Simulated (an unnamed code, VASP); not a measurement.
# Two plane-wave programs on CoSi2

```
CELL_PARAMETERS angstrom
0.00000 2.67994 2.67994
2.67994 0.00000 2.67994
2.67994 2.67994 0.00000
ATOMIC_POSITIONS crystal
Co 0.97803 0.02153 0.01518
Si 0.26811 0.24112 0.23109
Si 0.75385 0.73735 0.75373
```

Change from the starting cell: all atoms moved at random, sigma 0.1 Å a component.

Alike in both runs: task single point; functional PBE; k mesh 12 × 12 × 12; occupations gaussian, width 0.15 eV; no spin polarisation.

|  | VASP | unnamed code |
| --- | --- | --- |
| version | VASP 6.6.1 | unnamed code |
| potentials or method | VASP PAW PBE potentials, release 64 (Co, Si) | scalar-relativistic, plane waves, PAW |
| plane-wave cutoff (eV) | 520 | 420 |
| valence electrons in the cell | 17 | 25 |

```tsv
	VASP	unnamed code	unnamed code less VASP
gap on the k mesh at the Fermi level (eV)	none	none	-
pressure (GPa)	1.9	2.1	+0.14
traceless stress, the component that is largest in VASP (GPa)	-2.51	-2.50	+0.012
rms of the force components (eV/Å)	0.773	0.769	-0.0042
```

Atom by atom the forces differ by 0.005 eV/Å (rms over components). A gap of «none» marks a metal or a gap that the smearing closes. VASP's potentials hold 17 valence electrons a cell and the unnamed code's 25, so a difference there can come from the potentials and not from the codes.

Time and hardware:

- unnamed code: 55 s of wall time on 1 thread of an Intel Xeon Platinum 8488C (Sapphire Rapids), started by `dft run input.yaml --threads 1 --pin off --max-ram 2560MiB --backend cpu --events-out ev --progress --plain --runs-dir out`.

Each run was timed once on a host shared with other jobs, which can slow it. A time includes anything else that the run computed. The unnamed code was a development build.
